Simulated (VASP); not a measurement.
**Pt: single point with LDA**

Pt:

```
CELL_PARAMETERS angstrom
-1.10676 1.53573 1.53573
1.53573 -1.10676 1.53573
1.53573 1.53573 -1.10676
ATOMIC_POSITIONS crystal
Pt 0.00000 0.00000 0.00000
```

| Property | Result |
| --- | --- |
| Program | VASP 6.6.1 |
| Task | single point |
| Functional | LDA |
| Potentials or basis | VASP PAW LDA potentials, release 64 (Pt) |
| Cutoff | 520 eV |
| k mesh | 22 × 22 × 22 |
| Occupations | gaussian, width 0.15 eV |
| Spin | no spin polarisation |
| Dipole correction | no |
| Further INCAR settings | ALGO = Fast; EDIFF = 1e-06; NBANDS = 11 |

```
Pressure               : 71.7 GPa
Band gap on the k mesh : zero (bands 5 and 6 overlap by 3.92 eV)
```

Stress tensor (GPa, compression positive):
```
71.67 -9.23 -9.23
-9.23 71.67 -9.23
-9.23 -9.23 71.67
```

Levels at points of the mesh, in eV from the Fermi level:
```csv
k point,band 3,band 4,band 5,band 6,band 7,band 8
"(0.00, 0.00, 0.00)",-7.22,-0.52,0.25,0.25,15.52,15.52
"(0.50, 0.00, 0.00)",-1.58,-1.39,-1.36,0.43,6.78,15.80
"(0.50, 0.50, 0.00)",-1.95,-1.17,2.41,2.85,8.00,11.41
"(0.50, 0.50, 0.50)",-4.32,2.85,2.85,8.17,9.75,9.75
```

Run time: 100 s on 1 thread of Intel(R) Xeon(R) Platinum 8375C CPU @ 2.90GHz (Ice Lake), with other jobs on the host, peak memory 0.25 GiB.

Caveat: the cell stands under pressure; spin-orbit coupling is left out, which moves the levels of the heavy elements.
